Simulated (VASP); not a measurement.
A run of VASP 6.6.1 is set up as follows.

Contents of INCAR:

```
PREC = Accurate
ENCUT = 750
EDIFF = 1E-6
ISMEAR = 0
SIGMA = 0.05
LREAL = False
LASPH = True
NELM = 120
ALGO = Normal
ISIF = 2
LWAVE = False
LCHARG = False
NBANDS = 45
GGA_COMPAT = False
```

KPOINTS

```
regular mesh
0
Gamma
  6 6 6
```

File POSCAR:

```
LiNbO3
1.0
    2.6218769150      1.5137413427      4.3156094021
   -2.6218769150      1.5137413427      4.3156094021
    0.0000000000     -3.0274826853      4.3156094021
Li Nb O
2 2 6
Direct
    0.2500000000      0.2500000000      0.2500000000
    0.7500000000      0.7500000000      0.7500000000
    0.0000000000      0.0000000000      0.0000000000
    0.5000000000      0.5000000000      0.5000000000
    0.1059039385      0.3940960615      0.7500000000
    0.7500000000      0.1059039385      0.3940960615
    0.3940960615      0.7500000000      0.1059039385
    0.8940960615      0.6059039385      0.2500000000
    0.2500000000      0.8940960615      0.6059039385
    0.6059039385      0.2500000000      0.8940960615
```

Potentials or basis: VASP PAW LDA potentials, release 64 (Li_sv, Nb_sv, O).

The run is started by

```sh
$ cat potpaw_LDA.64/Li_sv/POTCAR potpaw_LDA.64/Nb_sv/POTCAR potpaw_LDA.64/O/POTCAR > POTCAR
$ mpirun -np 1 vasp_std > vasp.out
```

(1) Estimate the largest force.

(2) Estimate the pressure.

(3) Estimate the band gap on the k mesh.

Answers

(1) 1.156 eV/Å.

(2) -8.5 GPa.

(3) 2.13 eV.

Caveat: the stress differs along the axes, from -13 to 1 GPa; forces of over 1 eV/Å act on the atoms, so gaps and moduli don't describe the material at rest.

Timing: the LDA single point behind this (10 atoms in its input) took 9.1 min (wall time) on one MPI rank of virtual AMD Turin. The host was shared with other jobs.
